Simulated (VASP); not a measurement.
A run of VASP 6.6.1:

INCAR

```
PREC     = Accurate       # precision mode
ENCUT    = 520            # plane-wave cutoff, eV
EDIFF    = 1E-6           # SCF threshold, eV
ISMEAR   = -1             # smearing method
SIGMA    = 0.05           # smearing width, eV
LREAL    = False          # projectors in reciprocal space
LASPH    = True           # aspherical terms in the spheres
NELM     = 150            # most SCF steps
ALGO     = Normal         # electronic algorithm
ISIF     = 2              # what is computed and relaxed
LWAVE    = False          # write WAVECAR
LCHARG   = False          # write CHGCAR
ISPIN    = 2              # spin polarisation
MAGMOM   = 0 0 4          # initial moments
LORBIT   = 11             # projections on sites
LMAXMIX  = 4              # l up to which the mixer works
GGA      = B5             # functional
ALDAX    = 1.0          
AGGAX    = 1.0          
AGGAC    = 1.0          
ALDAC    = 0.0          
NBANDS   = 36             # bands
```

Contents of KPOINTS:

```
regular mesh
0
Gamma
  7 7 8
```

The input POSCAR:

```
LuMnIn
1.0
    4.7782328843      0.0000000000      0.0000000000
   -2.3891164422      4.1380710630      0.0000000000
    0.0000000000      0.0000000000      3.4787974581
Lu In Mn
1 1 1
Direct
    0.0000000000      0.0000000000      0.0000000000
    0.6666666667      0.3333333333      0.5000000000
    0.3333333333      0.6666666667      0.5000000000
```

Potentials or basis: VASP PAW PBE potentials, release 64 (Lu, In_d, Mn_pv).

Command:

```sh
$ cat potpaw_PBE.64/Lu/POTCAR potpaw_PBE.64/In_d/POTCAR potpaw_PBE.64/Mn_pv/POTCAR > POTCAR
$ mpirun -np 1 vasp_std > vasp.out
```

Hardware: 1 thread of Intel(R) Xeon(R) 6975P-C (Granite Rapids) (shared host).

Question: How long does it take, and how much memory?

Answer: It took 96 s on 1 thread of Intel(R) Xeon(R) 6975P-C (Granite Rapids) (shared host), peak memory 0.34 GiB. Counts: scf iterations 16, k points 40.
